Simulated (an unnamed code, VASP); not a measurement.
## Ta2N in VASP and in the unnamed code

```
Ta N
1.0
     5.26410    0.00000   -0.11844
    -2.63205    4.55884    0.05922
    -0.11053    0.00000    4.91260
Ta N
6 3
Direct
  0.66680 0.66680 0.75279
  0.00000 0.33320 0.75279
  0.33320 0.00000 0.75279
  0.33320 0.33320 0.24721
  0.00000 0.66680 0.24721
  0.66680 0.00000 0.24721
  0.66667 0.33333 0.50000
  0.33333 0.66667 0.50000
  0.00000 0.00000 0.00000
```

Change from the starting cell: strain -0.0450 x Voigt [0, 0, 0, 0, 1, 0], atoms carried along.

Alike in both runs: task single point; functional PBEsol; k mesh 12 × 12 × 8; occupations gaussian, width 0.15 eV; no spin polarisation.

|  | VASP | unnamed code |
| --- | --- | --- |
| version | VASP 6.6.1 | unnamed code |
| potentials or method | VASP PAW PBE potentials, release 64 (Ta_pv, N) | scalar-relativistic, plane waves, PAW |
| plane-wave cutoff (eV) | 520 | 420 |
| valence electrons in the cell | 81 | 93 |

|  | VASP | unnamed code | unnamed code less VASP |
| --- | --- | --- | --- |
| gap on the k mesh at the Fermi level (eV) | none | none | - |
| pressure (GPa) | 1.3 | 0.7 | -0.61 |
| traceless stress, the component that is largest in VASP (GPa) | 9.04 | 8.99 | -0.053 |
| rms of the force components (eV/Å) | 0.120 | 0.117 | -0.0026 |

VASP's potentials were made for PBE, not for PBEsol. Atom by atom the forces differ by 0.008 eV/Å (rms over components). A gap of «none» marks a metal or a gap that the smearing closes. VASP's potentials hold 81 valence electrons a cell and the unnamed code's 93, so a difference there can come from the potentials and not from the codes.

Neither program's run includes spin-orbit coupling.

How long it took:

|  | VASP | unnamed code |
| --- | --- | --- |
| wall time | not given | 40 s |
| run on | 4 cores (one MPI rank each) | 2 threads |
| processor | virtual AMD Turin | Intel Xeon Platinum 8488C (Sapphire Rapids) |
| launch command | `mpirun -np 4 vasp_std > vasp.out` | `dft run input.yaml --threads 2 --pin off --max-ram 5120MiB --backend cpu --events-out ev --progress --plain --runs-dir out` |

Each time is that of a single run on a shared host, so it is rough. A time includes anything else that the run computed. The unnamed code was a development build.
